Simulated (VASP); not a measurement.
# CaF2 (Fm-3m) in VASP: a series of runs, part 2 of 3

VASP 6.6.1. The steps go on from the part before.

## (3) Single point, PBEsol (13.04 Å³/atom)

This run uses another cell than the first one, of 13.04 Å³/atom.

Input file INCAR:

```
SYSTEM = CaF2
PREC = Accurate ; ENCUT = 600
EDIFF = 1E-6 ; ISMEAR = -1
SIGMA = 0.05 ; LREAL = .False.
LASPH = .True. ; NELM = 120
ALGO = Normal ; ISIF = 2
LWAVE = .False. ; LCHARG = .False.
GGA = PS ; NBANDS = 19
GGA_COMPAT = .False.
```

Input file KPOINTS:

```
regular mesh
0
Gamma
  8 8 8
  0 0 0
```

Input file POSCAR:

```
CaF2
1.0
    0.0000000000      2.6940900700      2.6940900700
    2.6940900700      0.0000000000      2.6940900700
    2.6940900700      2.6940900700      0.0000000000
Ca F
1 2
Direct
    0.0000000000      0.0000000000      0.0000000000
    0.7500000000      0.7500000000      0.7500000000
    0.2500000000      0.2500000000      0.2500000000
```

Potentials or basis: VASP PAW PBE potentials, release 64 (Ca_sv, F).

Launch:

```sh
$ cat potpaw_PBE.64/Ca_sv/POTCAR potpaw_PBE.64/F/POTCAR > POTCAR
$ mpirun -np 1 vasp_std > vasp.out
```

OUTCAR:

```text
SYSTEM = CaF2
   PREC = Accurate
   ENCUT = 600
   EDIFF = 1E-6
   ISMEAR = -1
   LREAL = .False.
   LASPH = .True.
   NELM = 120
   ISIF = 2
   GGA = PS

 ion  position               nearest neighbor table
   1  0.000  0.000  0.000-   2 2.33   3 2.33   2 2.33   2 2.33   2 2.33   3 2.33   3 2.33   3 2.33

   2  0.750  0.750  0.750-   1 2.33   1 2.33   1 2.33   1 2.33
   3  0.250  0.250  0.250-   1 2.33   1 2.33   1 2.33   1 2.33

  LATTYP: Found a face centered cubic cell.
 ALAT       =     5.3881801400

  Lattice vectors:

[... 717 lines left out ...]

  FORCE on cell =-STRESS in cart. coord.  units (eV):
  Direction    XX          YY          ZZ          XY          YZ          ZX
  --------------------------------------------------------------------------------------
  -------------------------------------------------------------------------------------
  Total        0.4770563      0.4770563      0.4770563      0.0000000      0.0000000      0.0000000
  in kB       19.5440179     19.5440179     19.5440179      0.0000000      0.0000000      0.0000000
  external PRESSURE =      19.5440179 kB  Pullay stress =       0.0000000 kB

 VOLUME and BASIS-vectors are now :
 -----------------------------------------------------------------------------
  energy-cutoff  :      600.00
  volume of cell :       39.11
      direct lattice vectors                 reciprocal lattice vectors
     0.000000000  2.694090070  2.694090070    -0.185591419  0.185591419  0.185591419
     2.694090070  0.000000000  2.694090070     0.185591419 -0.185591419  0.185591419
     2.694090070  2.694090070  0.000000000     0.185591419  0.185591419 -0.185591419

 POSITION                                       TOTAL-FORCE (eV/Angst)
 -----------------------------------------------------------------------------------
      0.00000      0.00000      0.00000        -0.000000      0.000000      0.000000
      4.04114      4.04114      4.04114        -0.000000     -0.000000      0.000000
      1.34705      1.34705      1.34705         0.000000      0.000000     -0.000000
 -----------------------------------------------------------------------------------
    total drift:                                0.000000     -0.000000      0.000000

  FREE ENERGIE OF THE ION-ELECTRON SYSTEM (eV)
  ---------------------------------------------------
  free  energy   TOTEN  =       -17.8978344568 eV

  energy  without entropy=      -17.8978344568  energy(sigma->0) =      -17.89783446
```

stdout:

```text
POSCAR found type information on POSCAR CaF
 POSCAR found :  2 types and       3 ions
 scaLAPACK will be used
 -----------------------------------------------------------------------------
|                                                                             |
|                                                                             |
|     You enforced a specific xc type in the INCAR file but a different       |
|     I HOPE YOU KNOW WHAT YOU ARE DOING!                                     |
|                                                                             |
 -----------------------------------------------------------------------------

 LDA part: xc-table for (Slater+PW92), standard interpolation
 POSCAR, INCAR and KPOINTS ok, starting setup
 FFT: planning ... GRIDC
 FFT: planning ... GRID_SOFT
 FFT: planning ... GRID
 WAVECAR not read
 entering main loop
```

Wall time 47 s (1 thread of Intel Xeon 8259CL, shared host); peak memory 0.18 GiB.

What came out:

| Item | Value |
| --- | --- |
| Free energy | -17.8978 eV |
| Pressure | 2.0 GPa |
| Band gap on the k mesh | 7.33 eV (least direct gap 7.60 eV) |

Caveat: the PAW data sets were made with another functional, which shifts forces and pressure a little. A k mesh can miss the band edges.

## (4) Single point, LDA (13.31 Å³/atom)

This run uses another cell than the first one, of 13.31 Å³/atom.

Input file INCAR:

```
SYSTEM = CaF2
ALGO = Normal
EDIFF = 1E-6
ENCUT = 600
GGA = CA
GGA_COMPAT = .FALSE.
ISIF = 2
ISMEAR = -1
LASPH = .TRUE.
LCHARG = .TRUE.
LELF = .TRUE.
LREAL = .FALSE.
LVHAR = .TRUE.
LWAVE = .FALSE.
NBANDS = 19
NELM = 120
PREC = Accurate
SIGMA = 0.05
```

Input file KPOINTS:

```
k-points
0
G
  8 8 8
  0 0 0
```

Input file POSCAR:

```
CaF2
1.0
    0.0000000000      2.7126705887      2.7126705887
    2.7126705887      0.0000000000      2.7126705887
    2.7126705887      2.7126705887      0.0000000000
Ca F
1 2
Direct
    0.0000000000      0.0000000000      0.0000000000
    0.7500000000      0.7500000000      0.7500000000
    0.2500000000      0.2500000000      0.2500000000
```

Potentials or basis: VASP PAW LDA potentials, release 64 (Ca_sv, F).

Launch:

```sh
$ cat potpaw_LDA.64/Ca_sv/POTCAR potpaw_LDA.64/F/POTCAR > POTCAR
$ mpirun -np 1 vasp_std > vasp.out
```

OUTCAR:

```text
SYSTEM = CaF2
   EDIFF = 1E-6
   ENCUT = 600
   GGA = CA
   ISIF = 2
   ISMEAR = -1
   LASPH = .TRUE.
   LREAL = .FALSE.
   NELM = 120
   PREC = Accurate

 ion  position               nearest neighbor table
   1  0.000  0.000  0.000-   2 2.35   2 2.35   2 2.35   2 2.35   3 2.35   3 2.35   3 2.35   3 2.35

   2  0.750  0.750  0.750-   1 2.35   1 2.35   1 2.35   1 2.35
   3  0.250  0.250  0.250-   1 2.35   1 2.35   1 2.35   1 2.35

  LATTYP: Found a face centered cubic cell.
 ALAT       =     5.4253411774

  Lattice vectors:

 A1 = (   0.0000000000,   2.7126705887,   2.7126705887)
 A2 = (   2.7126705887,   0.0000000000,   2.7126705887)
 A3 = (   2.7126705887,   2.7126705887,   0.0000000000)

Analysis of symmetry for initial positions (statically):
=====================================================================
 Subroutine PRICEL returns:
 Original cell was already a primitive cell.

 Routine SETGRP: Setting up the symmetry group for a
 face centered cubic supercell.

 Subroutine GETGRP returns: Found 48 space group operations
 (whereof 48 operations were pure point group operations)
 out of a pool of 48 trial point group operations.

The static configuration has the point symmetry O_h .

Analysis of symmetry for dynamics (positions and initial velocities):
=====================================================================
 Subroutine PRICEL returns:
 Original cell was already a primitive cell.

 Routine SETGRP: Setting up the symmetry group for a
 face centered cubic supercell.

 Subroutine GETGRP returns: Found 48 space group operations
 (whereof 48 operations were pure point group operations)
 out of a pool of 48 trial point group operations.

The dynamic configuration has the point symmetry O_h .

 Subroutine INISYM returns: Found 48 space group operations
 (whereof 48 operations are pure point group operations),
 and found     1 'primitive' translations

----------------------------------------------------------------------------------------

[... 113 lines left out ...]
     AMIX     =   0.40;   BMIX     =  1.00
     AMIX_MAG =   1.60;   BMIX_MAG =  1.00
  volume/ion in A,a.u.               =      13.31        89.80
  Fermi-wavevector in a.u.,A,eV,Ry     =   1.381672  2.610981 25.973748  1.909017
  Thomas-Fermi vector in A             =   2.506434
   LORBIT       =      0    0 simple, 1 ext, 2 COOP (PROOUT), +10 PAW based schemes
   GGA     = CA    functional components
   LHFCALC =     F    Hartree Fock is set to
   AEXX    =    0.0000 exact exchange contribution
   IVDW    =     0    specifies the selected vdW correction
   LEPSILON=     F    determine dielectric tensor
   LRPA    =     F    only Hartree local field effects (RPA)
 non-spin polarized calculation
  energy-cutoff  :      600.00
  volume of cell :       39.92
 maximum number of plane-waves:      1363
   NGX = 15   NGY = 15   NGZ = 15

 number of electron      23.9999987 magnetization

 Free energy of the ion-electron system (eV)
  ---------------------------------------------------
  ext. energy  EPLUGINS =         0.00000000
  ---------------------------------------------------
  free energy    TOTEN  =       -18.98735235 eV

  energy without entropy =      -18.98735235  energy(sigma->0) =      -18.98735235

 E-fermi :  -0.1062     XC(G=0): -10.4733

 val. band max:       -1.2507282595   @ k =   0.5000   0.5000   0.0000
 cond. band min:       5.7727155237   @ k =   0.0000   0.0000   0.0000
 fundamental gap:      7.0234437831
 Fermi energy:        -0.1062301477

 k-point     1 :       0.0000    0.0000    0.0000
  band No.  band energies     occupation
      1     -36.5885      2.00000
      2     -20.8317      2.00000
      3     -19.9801      2.00000
      4     -17.8300      2.00000
      5     -17.8300      2.00000
      6     -17.8300      2.00000
[... 505 lines left out ...]
      6     -17.3561      2.00000
[... 11 lines left out ...]
     18      11.1309      0.00000
     19      12.8609      0.00000

 [... further k-points ...]

------------------------ aborting loop because EDIFF is reached ----------------------------------------

  FORCE on cell =-STRESS in cart. coord.  units (eV):
  Direction    XX          YY          ZZ          XY          YZ          ZX
  --------------------------------------------------------------------------------------
  -------------------------------------------------------------------------------------
  Total       -1.1483763     -1.1483763     -1.1483763      0.0000000      0.0000000      0.0000000
  in kB      -46.0864918    -46.0864918    -46.0864918      0.0000000      0.0000000      0.0000000
  external PRESSURE =     -46.0864918 kB  Pullay stress =       0.0000000 kB

 VOLUME and BASIS-vectors are now :
 -----------------------------------------------------------------------------
  energy-cutoff  :      600.00
  volume of cell :       39.92
      direct lattice vectors                 reciprocal lattice vectors
     0.000000000  2.712670589  2.712670589    -0.184320205  0.184320205  0.184320205
     2.712670589  0.000000000  2.712670589     0.184320205 -0.184320205  0.184320205
     2.712670589  2.712670589  0.000000000     0.184320205  0.184320205 -0.184320205

 POSITION                                       TOTAL-FORCE (eV/Angst)
 -----------------------------------------------------------------------------------
      0.00000      0.00000      0.00000         0.000000      0.000000     -0.000000
      4.06901      4.06901      4.06901        -0.000000     -0.000000     -0.000000
      1.35634      1.35634      1.35634         0.000000      0.000000      0.000000
 -----------------------------------------------------------------------------------
    total drift:                                0.000000     -0.000000      0.000000

  FREE ENERGIE OF THE ION-ELECTRON SYSTEM (eV)
  ---------------------------------------------------
  free  energy   TOTEN  =       -18.9873523498 eV

  energy  without entropy=      -18.9873523498  energy(sigma->0) =      -18.98735235
```

OSZICAR:

```text
N       E                     dE             d eps       ncg     rms          rms(c)
DAV:   1     0.228310242445E+03    0.22831E+03   -0.14510E+04  1102   0.143E+03
DAV:   2    -0.853183459062E+01   -0.23684E+03   -0.22847E+03  1331   0.369E+02
DAV:   3    -0.198980088288E+02   -0.11366E+02   -0.11312E+02  1246   0.852E+01
DAV:   4    -0.202609258306E+02   -0.36292E+00   -0.36209E+00  1674   0.123E+01
DAV:   5    -0.202638856462E+02   -0.29598E-02   -0.29595E-02  1260   0.123E+00    0.770E+00
DAV:   6    -0.190498322079E+02    0.12141E+01   -0.49578E+00  1192   0.155E+01    0.303E+00
DAV:   7    -0.190072343859E+02    0.42598E-01   -0.14241E-01  1243   0.359E+00    0.170E+00
DAV:   8    -0.189870361022E+02    0.20198E-01   -0.35093E-02  1285   0.206E+00    0.220E-01
DAV:   9    -0.189871725386E+02   -0.13644E-03   -0.53261E-03  1386   0.566E-01    0.107E-01
DAV:  10    -0.189873561992E+02   -0.18366E-03   -0.84983E-04  1229   0.233E-01    0.183E-02
DAV:  11    -0.189873570933E+02   -0.89412E-06   -0.94008E-05  1251   0.765E-02    0.160E-02
DAV:  12    -0.189873521854E+02    0.49079E-05   -0.19980E-05  1353   0.431E-02    0.176E-03
DAV:  13    -0.189873523498E+02   -0.16438E-06   -0.15863E-06  1056   0.120E-02
   1 F= -.18987352E+02 E0= -.18987352E+02  d E =-.870146E-11
```

stdout:

```text
POSCAR found type information on POSCAR CaF
 POSCAR found :  2 types and       3 ions
 scaLAPACK will be used
 LDA part: xc-table for (Slater(with rela. corr.)+CA(PZ))
 , standard interpolation
 POSCAR, INCAR and KPOINTS ok, starting setup
 FFT: planning ... GRIDC
 FFT: planning ... GRID_SOFT
 FFT: planning ... GRID
 WAVECAR not read
 entering main loop
```

It took 38 s on 1 thread of Intel Xeon 8259CL, shared host; peak memory 0.17 GiB.

Results:

| Property | Result |
| --- | --- |
| Free energy | -18.9874 eV |
| Pressure | -4.6 GPa |
| Band gap on the k mesh | 7.02 eV (least direct gap 7.29 eV) |

Caveat: the cell stands under tension.

(Part 2 of 3 ends here.)
